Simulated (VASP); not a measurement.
# ErOs (Fm-3m) in VASP: single point with PBE

Aim: the single point of ErOs with PBE.

Program: VASP 6.6.1. These are calculated values, not measurements. Logs are shortened: lines on timing, memory, paths and dates and some standing lists are left out, and cuts for length are marked.

## 1. The cell of the first run

It takes space group Fm-3m (No. 225, cubic). Conventional cell: a = 5.647 Å, b = 5.647 Å, c = 5.647 Å, α = 90.00°, β = 90.00°, γ = 90.00°. Within 3.7 Å of Er (site symmetry m-3m) lie 6 Os at 2.82 Å. Os (site symmetry m-3m) has 6 Er at 2.82 Å within 3.7 Å.

The cell was generated, and may not be a known phase.

## 2. Single point, PBE, collinear spin

INCAR

```
ALGO = Normal
EDIFF = 1E-6
ENCUT = 600
GGA = PE
GGA_COMPAT = False
ISIF = 2
ISMEAR = 0
ISPIN = 2
LASPH = True
LCHARG = False
LMAXMIX = 6
LORBIT = 11
LREAL = False
LWAVE = False
MAGMOM = 0 1
NBANDS = 26
NELM = 200
PREC = Accurate
SIGMA = 0.1
```

KPOINTS

```
k-points
0
Gamma
  6 6 6
```

POSCAR

```
ErOs
1.0
    0.0000000000      2.8233141240      2.8233141240
    2.8233141240      0.0000000000      2.8233141240
    2.8233141240      2.8233141240      0.0000000000
Er Os
1 1
Direct
    0.0000000000      0.0000000000      0.0000000000
    0.5000000000      0.5000000000      0.5000000000
```

Potentials or basis: VASP PAW PBE potentials, release 64 (Er, Os).

Run with:

```sh
$ cat potpaw_PBE.64/Er/POTCAR potpaw_PBE.64/Os/POTCAR > POTCAR
$ mpirun -np 1 vasp_std > vasp.out
```

OUTCAR:

```text
EDIFF = 1E-6
   ENCUT = 600
   GGA = PE
   ISIF = 2
   ISMEAR = 0
   ISPIN = 2
   LASPH = True
   LORBIT = 11
   LREAL = False
   NELM = 200
   PREC = Accurate

 ion  position               nearest neighbor table
   1  0.000  0.000  0.000-   2 2.82   2 2.82   2 2.82   2 2.82   2 2.82   2 2.82
   2  0.500  0.500  0.500-   1 2.82   1 2.82   1 2.82   1 2.82   1 2.82   1 2.82

  LATTYP: Found a face centered cubic cell.
 ALAT       =     5.6466282480

  Lattice vectors:

 A1 = (   0.0000000000,   2.8233141240,   2.8233141240)
 A2 = (   2.8233141240,   0.0000000000,   2.8233141240)
 A3 = (   2.8233141240,   2.8233141240,   0.0000000000)

Analysis of symmetry for initial positions (statically):
=====================================================================
 Subroutine PRICEL returns:
 Original cell was already a primitive cell.

 Routine SETGRP: Setting up the symmetry group for a
 face centered cubic supercell.

 Subroutine GETGRP returns: Found 48 space group operations
 (whereof 48 operations were pure point group operations)
 out of a pool of 48 trial point group operations.

The static configuration has the point symmetry O_h .

Analysis of symmetry for dynamics (positions and initial velocities):
=====================================================================
 Subroutine PRICEL returns:
 Original cell was already a primitive cell.

 Routine SETGRP: Setting up the symmetry group for a
 face centered cubic supercell.

 Subroutine GETGRP returns: Found 48 space group operations
 (whereof 48 operations were pure point group operations)
 out of a pool of 48 trial point group operations.

The dynamic configuration has the point symmetry O_h .

Analysis of structural, dynamic, and magnetic symmetry:
=====================================================================
 Subroutine PRICEL returns:
 Original cell was already a primitive cell.

 Routine SETGRP: Setting up the symmetry group for a
 face centered cubic supercell.

 Subroutine GETGRP returns: Found 48 space group operations
 (whereof 48 operations were pure point group operations)
 out of a pool of 48 trial point group operations.

The overall configuration has the point symmetry O_h .

 Subroutine INISYM returns: Found 48 space group operations
 (whereof 48 operations are pure point group operations),
 and found     1 'primitive' translations

----------------------------------------------------------------------------------------

                                     Primitive cell

  volume of cell :      45.0099

  direct lattice vectors                    reciprocal lattice vectors
     0.000000000  2.823314124  2.823314124    -0.177096837  0.177096837  0.177096837
     2.823314124  0.000000000  2.823314124     0.177096837 -0.177096837  0.177096837
     2.823314124  2.823314124  0.000000000     0.177096837  0.177096837 -0.177096837

  length of vectors
     3.992769125  3.992769125  3.992769125     0.306740719  0.306740719  0.306740719

  position of ions in fractional coordinates (direct lattice)
     0.000000000  0.000000000  0.000000000
     0.500000000  0.500000000  0.500000000

  ion indices of the primitive-cell ions
   primitive index   ion index
                 1           1
                 2           2

----------------------------------------------------------------------------------------

 KPOINTS: k-points

Automatic generation of k-mesh.
 Grid dimensions read from file:
 generate k-points for:    6    6    6

 Generating k-lattice:

  Cartesian coordinates                     Fractional coordinates (reciprocal lattice)
    -0.029516139  0.029516139  0.029516139     0.166666667  0.000000000  0.000000000
     0.029516139 -0.029516139  0.029516139     0.000000000  0.166666667  0.000000000
     0.029516139  0.029516139 -0.029516139     0.000000000  0.000000000  0.166666667

  Length of vectors
     0.051123453  0.051123453  0.051123453

  Shift w.r.t. Gamma in fractional coordinates (k-lattice)
     0.000000000  0.000000000  0.000000000

 Subroutine IBZKPT returns following result:
 ===========================================

 Found     16 irreducible k-points:

 Following reciprocal coordinates:
            Coordinates               Weight
  0.000000  0.000000  0.000000      1.000000
  0.166667  0.000000  0.000000      8.000000
  0.333333  0.000000  0.000000      8.000000
  0.500000  0.000000  0.000000      4.000000
  0.166667  0.166667  0.000000      6.000000
  0.333333  0.166667  0.000000     24.000000
[... 8 lines left out ...]
 -0.333333  0.333333  0.166667     24.000000
 -0.333333  0.500000  0.166667     12.000000
   k-points           NKPTS =     16   k-points in BZ     NKDIM =     16   number of bands    NBANDS=     26
   number of dos      NEDOS =    301   number of ions     NIONS =      2
   total plane-waves  NPLWV =  32768
   dimension x,y,z NGX =    32 NGY =   32 NGZ =   32
   dimension x,y,z NGXF=    64 NGYF=   64 NGZF=   64
   ions per type =               1   1
   NGX,Y,Z   is equivalent  to a cutoff of  13.32, 13.32, 13.32 a.u.
   NGXF,Y,Z  is equivalent  to a cutoff of  26.65, 26.65, 26.65 a.u.
 SYSTEM =  unknown system
   PREC   = accura    normal or accurate (medium, high low for compatibility)
   ISTART =      0    job   : 0-new  1-cont  2-samecut
   ICHARG =      2    charge: 1-file 2-atom 10-const
   ISPIN  =      2    spin polarized calculation?
   LNONCOLLINEAR =      F non collinear calculations
   LSORBIT =      F    spin-orbit coupling
   LASPH  =      T    aspherical Exc in radial PAW
   ENCUT  =  600.0 eV  44.10 Ry    6.64 a.u.   7.97  7.97  7.97*2*pi/ulx,y,z
   NELM   =    200;   NELMIN=  2; NELMDL= -5     # of ELM steps
   EDIFF  = 0.1E-05   stopping-criterion for ELM
   LREAL  =      F    real-space projection
   EDIFFG = 0.1E-04   stopping-criterion for IOM
   NSW    =      0    number of steps for IOM
   IBRION =     -1    ionic relax: 0-MD 1-quasi-New 2-CG
   NFREE  =      0    steps in history (QN), initial steepest desc. (CG)
   ISIF   =      2    stress and relaxation
   ISYM   =      2    0-nonsym 1-usesym 2-fastsym
   POTIM  = 0.5000    time-step for ionic-motion
   TEBEG  =    0.0;   TEEND  =   0.0 temperature during run
   PSTRESS=    0.0 pullay stress
   NELECT =      30.0000    total number of electrons
   NUPDOWN=      -1.0000    fix difference up-down
   EMIN   =  10.00;   EMAX   =-10.00  energy-range for DOS
   EFERMI =   0.00;   METHOD = LEGACY
   ISMEAR =     0;   SIGMA  =   0.10  broadening in eV -4-tet -1-fermi 0-gaus
   EFERMI_NEDOS =   21; number of points for ismear=-14 and -15
   IALGO  =     38    algorithm
   IMIX   =      4    mixing-type and parameters
     AMIX     =   0.40;   BMIX     =  1.00
     AMIX_MAG =   1.60;   BMIX_MAG =  1.00
  volume/ion in A,a.u.               =      22.50       151.87
  Fermi-wavevector in a.u.,A,eV,Ry     =   1.430033  2.702370 27.823836  2.044994
  Thomas-Fermi vector in A             =   2.549922
   LORBIT       =     11    0 simple, 1 ext, 2 COOP (PROOUT), +10 PAW based schemes
   GGA     = PE    functional components
   LHFCALC =     F    Hartree Fock is set to
   AEXX    =    0.0000 exact exchange contribution
   IVDW    =     0    specifies the selected vdW correction
   LEPSILON=     F    determine dielectric tensor
   LRPA    =     F    only Hartree local field effects (RPA)
 spin polarized calculation
 Gauss-broadening in eV      SIGMA  =   0.10
  energy-cutoff  :      600.00
  volume of cell :       45.01
 maximum number of plane-waves:      1524
   NGX = 15   NGY = 15   NGZ = 15

 number of electron      29.9999985 magnetization       3.9732799

 Free energy of the ion-electron system (eV)
  ---------------------------------------------------
  ext. energy  EPLUGINS =         0.00000000
  ---------------------------------------------------
  free energy    TOTEN  =       -14.68683579 eV

  energy without entropy =      -14.66790083  energy(sigma->0) =      -14.67736831

 E-fermi :   3.2251     XC(G=0): -11.4273

 val. band max:        3.2068223158   @ k =  -0.3333   0.3333   0.1667
 cond. band min:       3.2476462765   @ k =   0.3333   0.3333   0.0000
 fundamental gap:      0.0408239607
 Fermi energy:         3.2250721235

 spin component 1

 k-point     1 :       0.0000    0.0000    0.0000
  band No.  band energies     occupation
      1     -45.7249      1.00000
      2     -19.5722      1.00000
      3     -19.5722      1.00000
      4     -19.5722      1.00000
      5      -2.7557      1.00000
      6       0.1935      1.00000
[... 18 lines left out ...]
     25      13.5941      0.00000
     26      13.5941      0.00000
[... 411 lines left out ...]
      3     -19.6719      1.00000
      4     -19.6653      1.00000
      5       0.0689      1.00000
      6       0.1268      1.00000
[... 18 lines left out ...]
     25      14.2339      0.00000
     26      17.6804      0.00000
 Fermi energy:         3.2250721235

 spin component 2

 k-point     1 :       0.0000    0.0000    0.0000
  band No.  band energies     occupation
      1     -44.5235      1.00000
      2     -18.7530      1.00000
      3     -18.7530      1.00000
      4     -18.7530      1.00000
      5      -2.4939      1.00000
      6       1.3635      1.00000
[... 18 lines left out ...]
     25      14.0519      0.00000
     26      14.0519      0.00000
[... 412 lines left out ...]
      4     -18.8570      1.00000
      5       0.8815      1.00000
      6       1.2415      1.00000
[... 18 lines left out ...]
     25      14.6661      0.00000
     26      18.0657      0.00000

------------------------ aborting loop because EDIFF is reached ----------------------------------------

  FORCE on cell =-STRESS in cart. coord.  units (eV):
  Direction    XX          YY          ZZ          XY          YZ          ZX
  --------------------------------------------------------------------------------------
  -------------------------------------------------------------------------------------
  Total       -0.1524232     -0.1524232     -0.1524232     -0.0000000      0.0000000     -0.0000000
  in kB       -5.4256797     -5.4256797     -5.4256797     -0.0000000      0.0000000     -0.0000000
  external PRESSURE =      -5.4256797 kB  Pullay stress =       0.0000000 kB

 VOLUME and BASIS-vectors are now :
 -----------------------------------------------------------------------------
  energy-cutoff  :      600.00
  volume of cell :       45.01
      direct lattice vectors                 reciprocal lattice vectors
     0.000000000  2.823314124  2.823314124    -0.177096837  0.177096837  0.177096837
     2.823314124  0.000000000  2.823314124     0.177096837 -0.177096837  0.177096837
     2.823314124  2.823314124  0.000000000     0.177096837  0.177096837 -0.177096837

 POSITION                                       TOTAL-FORCE (eV/Angst)
 -----------------------------------------------------------------------------------
      0.00000      0.00000      0.00000         0.000000      0.000000      0.000000
      2.82331      2.82331      2.82331        -0.000000     -0.000000     -0.000000
 -----------------------------------------------------------------------------------
    total drift:                                0.000000     -0.000000     -0.000000

  FREE ENERGIE OF THE ION-ELECTRON SYSTEM (eV)
  ---------------------------------------------------
  free  energy   TOTEN  =       -14.6868357927 eV

  energy  without entropy=      -14.6679008307  energy(sigma->0) =      -14.67736831

 total charge

# of ion       s       p       d       f       tot
--------------------------------------------------
    1        2.125   5.779   0.612  11.149  19.665
    2        0.738   0.173   6.160   0.000   7.071
--------------------------------------------------
tot          2.863   5.952   6.772  11.149  26.736

 magnetization (x)

# of ion       s       p       d       f       tot
--------------------------------------------------
    1       -0.003  -0.010   0.009   2.716   2.714
    2        0.048  -0.004   1.185   0.000   1.229
--------------------------------------------------
tot          0.046  -0.014   1.194   2.716   3.942
```

Run time: 1.9 min. Hardware: 1 thread of Intel Xeon (Emerald Rapids), shared host; peak memory 0.24 GiB.

What came out:

```yaml
Free_energy: -14.6868 eV
Pressure: -0.5 GPa
Band_gap_on_the_k_mesh: zero (filled and empty bands overlap)
Net_moment: 3.97 μB per cell
Site_moments: Er +2.71; Os +1.23 μB
Valence_electrons_inside_the_program's_atomic_spheres: Er 19.66; Os 7.07
```

Levels at points of the mesh, in eV from the Fermi level:
Spin up:
```tsv
k point	band 13	band 14	band 15	band 16	band 17	band 18	band 19	band 20	band 21	band 22
(0.00, 0.00, 0.00)	-2.30	-2.30	-2.23	-2.23	-2.23	6.25	6.25	6.25	8.40	8.89
(0.50, 0.00, 0.00)	-1.60	-0.94	-0.94	-0.13	-0.13	0.54	2.21	2.21	5.57	5.57
(0.50, 0.50, 0.00)	-2.25	-1.77	-1.47	-0.18	-0.18	1.09	5.69	5.69	5.70	6.39
```
Spin down:
```csv
k point,band 9,band 10,band 11,band 12,band 13,band 14,band 15,band 16,band 17,band 18
"(0.00, 0.00, 0.00)",-1.64,-1.64,-1.16,-0.75,-0.75,-0.75,0.22,0.22,0.22,6.71
"(0.50, 0.00, 0.00)",-1.01,-0.96,-0.67,-0.67,0.23,0.46,0.46,0.88,0.88,1.36
"(0.50, 0.50, 0.00)",-0.91,-0.74,-0.71,-0.71,0.14,0.14,0.14,0.66,0.66,1.28
```

Caveat: the magnetic or orbital state may not be the lowest; spin-orbit coupling is left out, which moves the levels of the heavy elements; semilocal functionals describe open f shells poorly, which spoils levels, moments and volumes.

The gap in the log of VASP goes by the Fermi energy; the results here count the filled bands.